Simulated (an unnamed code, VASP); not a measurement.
Sr3SbN in VASP and in the unnamed code

Contents of POSCAR:

```
Sr3SbN
1.0
    5.0525649116      0.0000000000      0.0000000000
    0.0000000000      5.0525649116      0.0000000000
    0.0000000000      0.0000000000      5.0525649116
Sr Sb N
3 1 1
Direct
    0.0000000000      0.5000000000      0.5000000000
    0.5000000000      0.5000000000      0.0000000000
    0.5000000000      0.0000000000      0.5000000000
    0.0000000000      0.0000000000      0.0000000000
    0.5000000000      0.5000000000      0.5000000000
```

Contents of INCAR.step1:

```
PREC = Accurate
ENCUT = 520
ISMEAR = -1
SIGMA = 0.1
LREAL = F
LASPH = T
NELM = 100
NBANDS = 28
GGA = PE
ALGO = Normal
EDIFF = 1E-4
LWAVE = T
LCHARG = F
```

The input INCAR.step2:

```
PREC = Accurate
ENCUT = 520
EDIFF = 1E-6
ISMEAR = -1
SIGMA = 0.1
LREAL = F
LASPH = T
NELM = 100
ALGO = Normal
ISIF = 2
LWAVE = F
LCHARG = T
METAGGA = R2SCAN
LMIXTAU = T
IVDW = 12
VDW_S6 = 1.0
VDW_S8 = 0.78981345
VDW_A1 = 0.49484001
VDW_A2 = 5.73083694
LELF = T
LVHAR = T
NBANDS = 28
ISTART = 1
```

The input KPOINTS:

```
regular mesh
0
Gamma
  4 4 4
```

Input for the unnamed code:

```yaml
crystal:
  lattice:
    - [5.052564911598039, 0.0, 0.0]
    - [0.0, 5.052564911598039, 0.0]
    - [0.0, 0.0, 5.052564911598039]
  atoms:
    - { symbol: Sr, position: [0.0, 0.5, 0.5] }
    - { symbol: Sr, position: [0.5, 0.5, 0.0] }
    - { symbol: Sr, position: [0.5, 0.0, 0.5] }
    - { symbol: Sb, position: [0.0, 0.0, 0.0] }
    - { symbol: "N", position: [0.5, 0.5, 0.5] }
accuracy: medium
basis:
  ecutwfc: 630.0
  xc_grid: 2
kpoints:
  mp_grid:
    grid: [4, 4, 4]
hamiltonian:
  xc: r2scan
  dispersion: d3bj
scf:
  n_extra_bands: 16
  lower_state_search: standard
  occupations:
    method: fermi_dirac
    width: 0.1
output:
  stress: true
```

Alike in both runs: task single point; functional r2SCAN; dispersion D3(BJ); k mesh 4 × 4 × 4; occupations fermi-dirac, width 0.1 eV; no spin polarisation.

|  | VASP | unnamed code |
| --- | --- | --- |
| version | VASP 6.6.1 | unnamed code |
| potentials or method | VASP PAW PBE potentials, release 64 (Sr_sv, Sb, N), cutoff 520 eV | plane waves, PAW |
| valence electrons in the cell | 40 | 50 |

```tsv
	VASP	unnamed code	unnamed code less VASP
pressure (GPa)	4.0	3.6	-0.37
```

VASP's potentials were made for PBE, not for r2SCAN. VASP's potentials hold 40 valence electrons a cell and the unnamed code's 50, so a difference there can come from the potentials and not from the codes. The unnamed code's warnings: dispersion damping borrowed.

Neither program's run includes spin-orbit coupling.
